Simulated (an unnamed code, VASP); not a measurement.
## HfF5: VASP beside the unnamed code

```
Hf F
1.0
     4.27484    0.00000    0.00000
    -2.13742    3.70212    0.00000
     0.00000    0.00000    5.12434
Hf F
1 5
Direct
  0.00000 0.00000 0.00000
  0.33333 0.66667 0.50000
  0.66667 0.33333 0.50000
  0.50000 0.00000 0.00000
  0.00000 0.50000 0.00000
  0.50000 0.50000 0.00000
```

Alike in both runs: functional PBE; k mesh 6 × 6 × 4; occupations gaussian, width 0.1 eV; no spin polarisation.

The unnamed code relaxed the structure, and its values are those at the end. VASP's run is a single point on that final structure, the one shown.

```csv
,VASP,unnamed code
version,VASP 6.6.1,unnamed code
potentials or method,"VASP PAW PBE potentials, release 64 (Hf_pv, F)","scalar-relativistic, plane waves, PAW"
plane-wave cutoff (eV),520,420
valence electrons in the cell,45,61
```

The unnamed code gave:

- gap on the k mesh at the Fermi level (eV): none
- pressure (GPa): 0.1

Question: Which values does VASP return?

Answer: gap on the k mesh at the Fermi level (eV): none; pressure (GPa): -1.6.

A gap of «none» marks a metal or a gap that the smearing closes. VASP's potentials hold 45 valence electrons a cell and the unnamed code's 61, so a difference there can come from the potentials and not from the codes.

Spin-orbit coupling is off throughout.

How long it took:

- unnamed code: 28 s of wall time on 1 thread of an Intel Xeon Platinum 8259CL (Skylake/Cascade Lake), started by `dft run input.yaml --threads 1 --pin off --max-ram 2560MiB --backend cpu --events-out ev --progress --plain --runs-dir out`.

Each run was timed once on a shared host, so it is rough. The unnamed code's time covers its whole relaxation, of 6 steps. The unnamed code was a development build.
